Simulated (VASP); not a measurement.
Write the native input for VASP 6.6.1 that does the following.

```yaml
Task: single point
Functional: PBEsol
Potentials_or_basis: VASP PAW PBE potentials, release 64 (Zn, Se, S)
Cutoff: 500 eV
k_mesh: 12 × 12 × 2
Occupations: gaussian, width 0.02 eV
Spin: no spin polarisation
Dipole_correction: no
Further_INCAR_settings: ALGO = Normal; EDIFF = 1e-06; NBANDS = 46
```

The structure of Zn4Se3S lies in POSCAR:

```
Zn4Se3S
1.0
    3.9992222997      0.0000000000      0.0000000000
   -1.9996111498      3.4634281069      0.0000000000
    0.0000000000      0.0000000000     13.1057884940
Zn Se S
4 3 1
Direct
    0.0000000000      0.0000000000      0.0080553984
    0.0000000000      0.0000000000      0.4978467712
    0.3333333333      0.6666666667      0.2422826375
    0.6666666667      0.3333333333      0.7526157901
    0.0000000000      0.0000000000      0.6868374723
    0.3333333333      0.6666666667      0.4323316289
    0.6666666667      0.3333333333      0.9420630921
    0.0000000000      0.0000000000      0.1879672096
```

One way to write it, as run:

INCAR

```
PREC = Accurate ; ENCUT = 500
EDIFF = 1E-6 ; ISMEAR = 0
SIGMA = 0.02 ; LREAL = False
LASPH = True ; NELM = 120
ALGO = Normal ; ISIF = 2
LWAVE = False ; LCHARG = False
GGA = PS ; NBANDS = 46
GGA_COMPAT = False
```

KPOINTS

```
regular mesh
0
Gamma
  12 12 2
```

Potentials or basis: VASP PAW PBE potentials, release 64 (Zn, Se, S).

Launch:

```bash
$ cat potpaw_PBE.64/Zn/POTCAR potpaw_PBE.64/Se/POTCAR potpaw_PBE.64/S/POTCAR > POTCAR
$ mpirun -np 1 vasp_std > vasp.out
```

Results of the run:

* Pressure: -2.9 GPa
* Largest force: 0.026 eV/Å
* Band gap on the k mesh: 1.12 eV

Caveat: the PAW data sets were made with another functional, which shifts forces and pressure a little.

Wall time 8.7 min on 1 thread of Oxide Virtual Turin-like Processor, on a shared host, peak memory 0.39 GiB.
